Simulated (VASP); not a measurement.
# K4CuPb (P6/mmm) in VASP: notebook

The runs below take K4CuPb through single point, relaxation of cell and atoms, with PBE.

All numbers are computed with VASP 6.6.1; they aren't measurements. Logs are shortened: lines on timing, memory, paths and dates and some standing lists are left out, and cuts for length are marked.

## (1) The cell of the first run

It takes space group P6/mmm (No. 191, hexagonal). Conventional cell: a = 4.392 Å, b = 4.392 Å, c = 9.546 Å, α = 90.00°, β = 90.00°, γ = 120.00°. Within 3.3 Å of K (site symmetry 3m) lie 3 K at 2.54 Å. Within 4.8 Å of Cu (site symmetry 6/mmm) lie 12 K at 3.52 Å and 6 Cu at 4.39 Å and 2 Pb at 4.77 Å. Within 4.5 Å of Pb (site symmetry 6/mmm) lie 12 K at 3.45 Å and 6 Pb at 4.39 Å.

The cell was generated, and may not be a known phase.

## (2) Single point, PBE

Contents of INCAR:

```
SYSTEM = K4CuPb
PREC     = Accurate       ! precision mode
ENCUT    = 520            ! plane-wave cutoff, eV
EDIFF    = 1E-6           ! SCF threshold, eV
ISMEAR   = 0              ! smearing method
SIGMA    = 0.1            ! smearing width, eV
LREAL    = .False.        ! projectors in reciprocal space
LASPH    = .True.         ! aspherical terms in the spheres
NELM     = 80             ! most SCF steps
ALGO     = Normal         ! electronic algorithm
ISIF     = 2              ! what is computed and relaxed
LWAVE    = .False.        ! write WAVECAR
LCHARG   = .False.        ! write CHGCAR
GGA      = PE             ! functional
NBANDS   = 40             ! bands
```

Contents of KPOINTS:

```
regular mesh
0
Gamma
  6 6 2
  0 0 0
```

Contents of POSCAR:

```
K4CuPb
1.0
    4.3923095000      0.0000000000      0.0000000000
   -2.1961547500      3.8038516100      0.0000000000
    0.0000000000      0.0000000000      9.5456275600
K Cu Pb
4 1 1
Direct
    0.3333333300      0.6666666700      0.7444408500
    0.3333333300      0.6666666700      0.2555591500
    0.6666666700      0.3333333300      0.7444408500
    0.6666666700      0.3333333300      0.2555591500
    0.0000000000      0.0000000000      0.0000000000
    0.0000000000      0.0000000000      0.5000000000
```

Potentials or basis: VASP PAW PBE potentials, release 64 (K_sv, Cu, Pb_d).

Command:

```
$ cat potpaw_PBE.64/K_sv/POTCAR potpaw_PBE.64/Cu/POTCAR potpaw_PBE.64/Pb_d/POTCAR > POTCAR
$ mpirun -np 1 vasp_std > vasp.out
```

OUTCAR:

```text
SYSTEM = K4CuPb
   PREC = Accurate
   ENCUT = 520
   EDIFF = 1E-6
   ISMEAR = 0
   LREAL = .False.
   LASPH = .True.
   NELM = 80
   ISIF = 2
   GGA = PE

 ion  position               nearest neighbor table
   1  0.333  0.667  0.744-   3 2.54   3 2.54   3 2.54   6 3.45   6 3.45   6 3.45
   2  0.333  0.667  0.256-   4 2.54   4 2.54   4 2.54   6 3.45   6 3.45   6 3.45
   3  0.667  0.333  0.744-   1 2.54   1 2.54   1 2.54   6 3.45   6 3.45   6 3.45
   4  0.667  0.333  0.256-   2 2.54   2 2.54   2 2.54   6 3.45   6 3.45   6 3.45
   5  0.000  0.000  0.000-
   6  0.000  0.000  0.500-   1 3.45   2 3.45   3 3.45   4 3.45   3 3.45   4 3.45   1 3.45   2 3.45
                             3 3.45   4 3.45   1 3.45   2 3.45

  LATTYP: Found a hexagonal cell.
 ALAT       =     4.3923095000
 C/A-ratio  =     2.1732593206

  Lattice vectors:

 A1 = (   4.3923095000,   0.0000000000,   0.0000000000)
 A2 = (  -2.1961547500,   3.8038516100,   0.0000000000)
 A3 = (   0.0000000000,   0.0000000000,   9.5456275600)

Analysis of symmetry for initial positions (statically):
=====================================================================
 Subroutine PRICEL returns:
 Original cell was already a primitive cell.

 Routine SETGRP: Setting up the symmetry group for a
 hexagonal supercell.

 Subroutine GETGRP returns: Found 24 space group operations
 (whereof 24 operations were pure point group operations)
 out of a pool of 24 trial point group operations.

The static configuration has the point symmetry D_6h.

Analysis of symmetry for dynamics (positions and initial velocities):
=====================================================================
 Subroutine PRICEL returns:
 Original cell was already a primitive cell.

 Routine SETGRP: Setting up the symmetry group for a
 hexagonal supercell.

 Subroutine GETGRP returns: Found 24 space group operations
 (whereof 24 operations were pure point group operations)
 out of a pool of 24 trial point group operations.

The dynamic configuration has the point symmetry D_6h.

 Subroutine INISYM returns: Found 24 space group operations
 (whereof 24 operations are pure point group operations),
 and found     1 'primitive' translations

----------------------------------------------------------------------------------------

                                     Primitive cell

[... 87 lines left out ...]
   EDIFF  = 0.1E-05   stopping-criterion for ELM
   LREAL  =      F    real-space projection
   EDIFFG = 0.1E-04   stopping-criterion for IOM
   NSW    =      0    number of steps for IOM
   IBRION =     -1    ionic relax: 0-MD 1-quasi-New 2-CG
   NFREE  =      0    steps in history (QN), initial steepest desc. (CG)
   ISIF   =      2    stress and relaxation
   ISYM   =      2    0-nonsym 1-usesym 2-fastsym
   POTIM  = 0.5000    time-step for ionic-motion
   TEBEG  =    0.0;   TEEND  =   0.0 temperature during run
   PSTRESS=    0.0 pullay stress
   NELECT =      61.0000    total number of electrons
   NUPDOWN=      -1.0000    fix difference up-down
   EMIN   =  10.00;   EMAX   =-10.00  energy-range for DOS
   EFERMI =   0.00;   METHOD = LEGACY
   ISMEAR =     0;   SIGMA  =   0.10  broadening in eV -4-tet -1-fermi 0-gaus
   EFERMI_NEDOS =   21; number of points for ismear=-14 and -15
   IALGO  =     38    algorithm
   IMIX   =      4    mixing-type and parameters
     AMIX     =   0.40;   BMIX     =  1.00
     AMIX_MAG =   1.60;   BMIX_MAG =  1.00
  volume/ion in A,a.u.               =      26.58       179.38
  Fermi-wavevector in a.u.,A,eV,Ry     =   1.188350  2.245656 19.213824  1.412176
  Thomas-Fermi vector in A             =   2.324482
   LORBIT       =      0    0 simple, 1 ext, 2 COOP (PROOUT), +10 PAW based schemes
   GGA     = PE    functional components
   LHFCALC =     F    Hartree Fock is set to
   AEXX    =    0.0000 exact exchange contribution
   IVDW    =     0    specifies the selected vdW correction
   LEPSILON=     F    determine dielectric tensor
   LRPA    =     F    only Hartree local field effects (RPA)
 non-spin polarized calculation
 Gauss-broadening in eV      SIGMA  =   0.10
  energy-cutoff  :      520.00
  volume of cell :      159.49
 maximum number of plane-waves:      4320
 NGX is ok and might be reduce to    36

 number of electron      60.9999992 magnetization

 Free energy of the ion-electron system (eV)
  ---------------------------------------------------
  ext. energy  EPLUGINS =         0.00000000
  ---------------------------------------------------
  free energy    TOTEN  =        -5.39870428 eV

  energy without entropy =       -5.37744822  energy(sigma->0) =       -5.38807625

 E-fermi :   3.7101     XC(G=0):  -9.0611

 val. band max:        3.5943084436   @ k =   0.1667  -0.0000   0.5000
 cond. band min:       3.7480540177   @ k =   0.3333   0.1667   0.5000
 fundamental gap:      0.1537455742
 Fermi energy:         3.7101272625

 k-point     1 :       0.0000    0.0000    0.0000
  band No.  band energies     occupation
      1     -29.5350      2.00000
      2     -29.5331      2.00000
      3     -28.1343      2.00000
      4     -28.1336      2.00000
      5     -13.7938      2.00000
      6     -13.7938      2.00000
[... 591 lines left out ...]
     39       8.1215      0.00000
     40       8.1221      0.00000

------------------------ aborting loop because EDIFF is reached ----------------------------------------

  FORCE on cell =-STRESS in cart. coord.  units (eV):
  Direction    XX          YY          ZZ          XY          YZ          ZX
  --------------------------------------------------------------------------------------
  -------------------------------------------------------------------------------------
  Total       17.6350542     17.6350542      1.0668168      0.0000000     -0.0000000      0.0000000
  in kB      177.1602949    177.1602951     10.7171536      0.0000000     -0.0000000      0.0000000
  external PRESSURE =     121.6792479 kB  Pullay stress =       0.0000000 kB

 VOLUME and BASIS-vectors are now :
 -----------------------------------------------------------------------------
  energy-cutoff  :      520.00
  volume of cell :      159.49
      direct lattice vectors                 reciprocal lattice vectors
     4.392309500  0.000000000  0.000000000     0.227670659  0.131445716  0.000000000
    -2.196154750  3.803851610  0.000000000     0.000000000  0.262891433  0.000000000
     0.000000000  0.000000000  9.545627560     0.000000000  0.000000000  0.104760006

 POSITION                                       TOTAL-FORCE (eV/Angst)
 -----------------------------------------------------------------------------------
     -0.00000      2.53590      7.10616        -0.000000      0.000000      0.382007
     -0.00000      2.53590      2.43947        -0.000000      0.000000     -0.382007
      2.19615      1.26795      7.10616         0.000000     -0.000000      0.382007
      2.19615      1.26795      2.43947         0.000000      0.000000     -0.382007
      0.00000      0.00000      0.00000        -0.000000      0.000000      0.000000
      0.00000      0.00000      4.77281        -0.000000      0.000000      0.000000
 -----------------------------------------------------------------------------------
    total drift:                               -0.000000      0.000000      0.000000

  FREE ENERGIE OF THE ION-ELECTRON SYSTEM (eV)
  ---------------------------------------------------
  free  energy   TOTEN  =        -5.3987042850 eV

  energy  without entropy=       -5.3774482167  energy(sigma->0) =       -5.38807625
```

stdout:

```text
POSCAR found type information on POSCAR K CuPb
 POSCAR found :  3 types and       6 ions
 scaLAPACK will be used
 LDA part: xc-table for (Slater+PW92), standard interpolation
 POSCAR, INCAR and KPOINTS ok, starting setup
 FFT: planning ... GRIDC
 FFT: planning ... GRID_SOFT
 FFT: planning ... GRID
 WAVECAR not read
 entering main loop
```

Run time: 48 s. Hardware: 1 thread of Intel Xeon 6975P-C (Granite Rapids), shared host; peak memory 0.33 GiB.

What came out:

* Free energy: -5.3987 eV
* Pressure: 12.2 GPa
* Largest force: 0.382 eV/Å
* Band gap on the k mesh: zero (an odd number of electrons rules out a gap without spin polarisation)

Forces on the atoms (eV/Å):
```
K    0.000  0.000  0.382
K    0.000  0.000 -0.382
K    0.000  0.000  0.382
K    0.000  0.000 -0.382
Cu   0.000  0.000  0.000
Pb   0.000  0.000  0.000
```

Levels at points of the mesh, in eV from the Fermi level:
```
           k point  band 27  band 28  band 29  band 30  band 31  band 32  band 33  band 34
(0.00, 0.00, 0.00)    -2.36    -2.36    -2.20     1.40     1.51     1.51     1.67     3.14
(0.50, 0.00, 0.00)    -2.23    -2.16    -1.98    -1.33    -0.17     0.07     0.86     1.90
(0.00, 0.00, 0.50)    -2.36    -2.36    -1.11    -0.29     1.52     1.52     2.65     2.99
(0.50, 0.00, 0.50)    -2.23    -2.05    -2.00    -0.99    -0.36     0.16     0.20     1.81
```

Caveat: the stress differs along the axes, from 1 to 18 GPa; spin-orbit coupling is left out, which moves the levels of the heavy elements.

## (3) Relaxation of cell and atoms, PBE

This run uses another cell than the first one, of 37.36 Å³/atom.

Contents of INCAR:

```
SYSTEM = K4CuPb
  ALGO = Normal
  EDIFF = 1E-6
  EDIFFG = -0.04
  ENCUT = 600
  GGA = PE
  IBRION = 2
  ISIF = 3
  ISMEAR = 0
  LASPH = .True.
  LCHARG = .False.
  LREAL = .False.
  LWAVE = .False.
  NELM = 60
  NSW = 90
  PREC = Accurate
  SIGMA = 0.1
```

Contents of KPOINTS:

```
k-points
0
Gamma
  3 3 4
  0 0 0
```

Contents of POSCAR:

```
K4CuPb
1.0
    5.9773169740      0.0000000000      0.0000000000
   -2.9886584870      5.1765083460      0.0000000000
    0.0000000000      0.0000000000      7.2447251936
K Cu Pb
4 1 1
Direct
    0.3333333333      0.6666666667      0.7447491731
    0.3333333333      0.6666666667      0.2552508269
    0.6666666667      0.3333333333      0.7447491731
    0.6666666667      0.3333333333      0.2552508269
    0.0000000000      0.0000000000      0.0000000000
    0.0000000000      0.0000000000      0.5000000000
```

Potentials or basis: VASP PAW PBE potentials, release 64 (K_sv, Cu, Pb_d).

Command:

```
$ cat potpaw_PBE.64/K_sv/POTCAR potpaw_PBE.64/Cu/POTCAR potpaw_PBE.64/Pb_d/POTCAR > POTCAR
$ mpirun -np 1 vasp_std > vasp.out
```

Run time: 3.3 min. Hardware: 1 thread of Intel Xeon 6975P-C (Granite Rapids), shared host; peak memory 0.45 GiB.

It converged, with:

- Free energy: -10.1287 eV
- Relaxed volume: 38.45 Å³/atom
- Relaxed cell: a = 6.165 Å, b = 6.165 Å, c = 7.011 Å, α = 90.00°, β = 90.00°, γ = 120.00°
- Space group after relaxing (to 0.1 Å): P6/mmm (No. 191)
- Energy gained by relaxing: 10.2 meV/atom
- Ionic steps: 6
- Pressure after relaxing: -0.1 GPa
- Largest force after relaxing: 0.004 eV/Å
- Band gap on the k mesh: zero (an odd number of electrons rules out a gap without spin polarisation)

Forces in eV/Å, atoms in the order of the input:
```
K    0.000  0.000  0.004
K    0.000  0.000 -0.004
K    0.000  0.000  0.004
K    0.000  0.000 -0.004
Cu   0.000  0.000  0.000
Pb   0.000  0.000  0.000
```

Stress tensor (GPa, compression positive):
```
-0.04  0.00  0.00
 0.00 -0.04  0.00
 0.00  0.00 -0.13
```

Step by step:
```csv
step,energy change (eV),largest force (eV/Å),pressure (GPa),volume (Å³)
1,0.0000,0.0455,0.36,224.16
2,-0.0329,0.0327,0.17,226.89
3,-0.0579,0.0092,-0.22,233.93
4,-0.0599,0.0001,-0.14,232.46
5,-0.0598,0.0011,-0.15,232.30
6,-0.0612,0.0037,-0.07,230.73
```

Final structure:
```cif
data_structure
_symmetry_space_group_name_H-M 'P 1'
_symmetry_Int_Tables_number 1
_cell_length_a 6.1646
_cell_length_b 6.1646
_cell_length_c 7.0106
_cell_angle_alpha 90.000
_cell_angle_beta 90.000
_cell_angle_gamma 120.000
_cell_volume 230.73
loop_
_atom_site_label
_atom_site_type_symbol
_atom_site_fract_x
_atom_site_fract_y
_atom_site_fract_z
_atom_site_occupancy
K1 K 0.33333 0.66667 0.74381 1
K2 K 0.33333 0.66667 0.25619 1
K3 K 0.66667 0.33333 0.74381 1
K4 K 0.66667 0.33333 0.25619 1
Cu1 Cu 0.00000 0.00000 0.00000 1
Pb1 Pb 0.00000 0.00000 0.50000 1
```

Levels at points of the mesh, in eV from the Fermi level:
```tsv
k point	band 29	band 30	band 31	band 32	band 33	band 34
(0.00, 0.00, 0.00)	-1.05	-0.26	-0.26	0.86	2.20	2.20
(0.00, 0.00, 0.50)	-0.01	-0.01	0.75	1.52	1.52	1.57
```

Caveat: the k points lie up to 0.39 Å⁻¹ apart in the final cell, too coarse for converged energies and pressures of a metal; spin-orbit coupling is left out, which moves the levels of the heavy elements.

The gap in the log of VASP goes by the Fermi energy; the results here count the filled bands.